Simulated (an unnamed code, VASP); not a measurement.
**TlZnCl3 in VASP and in the unnamed code**

File INCAR:

```
SYSTEM = TlZnCl3
PREC = Accurate
ENCUT = 520
EDIFF = 1E-7
ISMEAR = 0
SIGMA = 0.01
LREAL = .FALSE.
LASPH = .TRUE.
NELM = 100
ALGO = Normal
ISIF = 2
LWAVE = .FALSE.
LCHARG = .FALSE.
GGA = PE
NBANDS = 31
```

Contents of KPOINTS:

```
Automatic mesh
0
G
  4 4 4
  0 0 0
```

File POSCAR:

```
TlZnCl3
1.0
    4.8743241886      0.0000000000      0.0000000000
    0.0000000000      4.8743241886      0.0000000000
    0.0000000000      0.0000000000      4.8743241886
Tl Zn Cl
1 1 3
Direct
    0.0000000000      0.0000000000      0.0000000000
    0.5000000000      0.5000000000      0.5000000000
    0.5000000000      0.5000000000      0.0000000000
    0.5000000000      0.0000000000      0.5000000000
    0.0000000000      0.5000000000      0.5000000000
```

Input for the unnamed code:

```yaml
crystal:
  lattice:
    - [4.8743241886, 0.0, 0.0]
    - [0.0, 4.8743241886, 0.0]
    - [0.0, 0.0, 4.8743241886]
  atoms:
    - { symbol: Tl, position: [0.0, 0.0, 0.0] }
    - { symbol: Zn, position: [0.5, 0.5, 0.5] }
    - { symbol: Cl, position: [0.5, 0.5, 0.0] }
    - { symbol: Cl, position: [0.5, 0.0, 0.5] }
    - { symbol: Cl, position: [0.0, 0.5, 0.5] }
kpoints:
  mp_grid: { grid: [4, 4, 4] }
hamiltonian:
  xc: pbe
scf:
  occupations: { method: fixed }
  n_extra_bands: 5
output:
  forces: true
  stress: true
  eigenvalues: true
```

Alike in both runs: task single point; functional PBE; k mesh 4 × 4 × 4; no spin polarisation.

|  | VASP | unnamed code |
| --- | --- | --- |
| version | VASP 6.6.1 | unnamed code |
| potentials or method | VASP PAW PBE potentials, release 64 (Tl_d, Zn, Cl) | plane waves, PAW |
| plane-wave cutoff (eV) | 520 | 420 |
| occupations | gaussian, width 0.01 eV | fixed |
| valence electrons in the cell | 46 | 46 |

```csv
,VASP,unnamed code,unnamed code less VASP
gap on the k mesh at the Fermi level (eV),1.71,1.71,+0.002
pressure (GPa),2.6,2.6,+0.01
```

Neither program's run includes spin-orbit coupling.

Run times:

|  | VASP | unnamed code |
| --- | --- | --- |
| wall time | not given | 1.2 s |
| run on | 1 core | 2 threads |
| processor | Intel Xeon 6975P-C (Granite Rapids) | Arm Neoverse V2 |
| launch command | `mpirun -np 1 vasp_std > vasp.out` | `dft run input.yaml --threads 2 --pin off --max-ram 3686MiB --backend cpu --events-out ev --progress --plain --runs-dir out` |

Each time is that of a single run on a shared host, so it is rough. A run may also have computed things that aren't shown. The unnamed code was a development build.
